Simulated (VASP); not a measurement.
Write the native input for VASP 6.6.1 that does the following.

```
Task                   : relaxation of cell and atoms
Functional             : PBE
Potentials or basis    : VASP PAW PBE potentials, release 64 (Tm_3, B, F), 4f in core
Cutoff                 : 600 eV
k mesh                 : 8 × 8 × 8
Occupations            : gaussian, width 0.1 eV
Spin                   : no spin polarisation
Dipole correction      : no
Mended                 : yes
Further INCAR settings : ALGO = Normal; EDIFF = 1e-07; IBRION = 2; EDIFFG = -0.01; NSW = 100; ISIF = 3
```

The structure of Tm3BF lies in POSCAR:

```
Tm3BF
1.0
    4.9266334101      0.0000000000      0.0000000000
    0.0000000000      4.9266334101      0.0000000000
    0.0000000000      0.0000000000      4.9266334101
Tm B F
3 1 1
Direct
    0.0000000000      0.5000000000      0.5000000000
    0.5000000000      0.0000000000      0.5000000000
    0.5000000000      0.5000000000      0.0000000000
    0.5000000000      0.5000000000      0.5000000000
    0.0000000000      0.0000000000      0.0000000000
```

The cell was built from a structure type or drawn by symmetry, and may not be a known phase.

One way to write it, as run:

INCAR

```
PREC = Accurate
ENCUT = 600
EDIFF = 1E-7
ISMEAR = 0
SIGMA = 0.1
LREAL = F
LASPH = T
NELM = 200
ALGO = Normal
ISIF = 3
LWAVE = F
LCHARG = F
GGA = PE
IBRION = 2
NSW = 100
EDIFFG = -0.01
GGA_COMPAT = F
NELMIN = 4
LMAXMIX = 6
```

KPOINTS

```
Automatic mesh
0
Gamma
  8 8 8
```

Potentials or basis: VASP PAW PBE potentials, release 64 (Tm_3, B, F), 4f in core.

Command:

```bash
$ cat potpaw_PBE.64/Tm_3/POTCAR potpaw_PBE.64/B/POTCAR potpaw_PBE.64/F/POTCAR > POTCAR
$ mpirun -np 1 vasp_std > vasp.out
```

Results of the run:

```yaml
Relaxed_volume: 24.25 Å³/atom
Relaxed_cell: a = 4.950 Å, b = 4.950 Å, c = 4.950 Å, α = 90.00°, β = 90.00°, γ = 90.00°
Space_group_after_relaxing_to_0.1_Å: Pm-3m (No. 221)
Energy_gained_by_relaxing: 0.8 meV/atom
Ionic_steps: 3
Pressure_after_relaxing: 0.0 GPa
Band_gap_on_the_k_mesh: zero (an odd number of electrons rules out a gap without spin polarisation)
```

Caveat: spin-orbit coupling is left out, which moves the levels of the heavy elements; the 4f electrons are frozen in the core, so they carry no moment and show no levels; an odd number of electrons without spin polarisation forces a metal; a magnetic or distorted state may lie lower; the run has no spin polarisation.

Run time: 2.6 min on 1 thread of Intel(R) Xeon(R) 6975P-C (Granite Rapids), with other jobs on the host, peak memory 0.33 GiB.
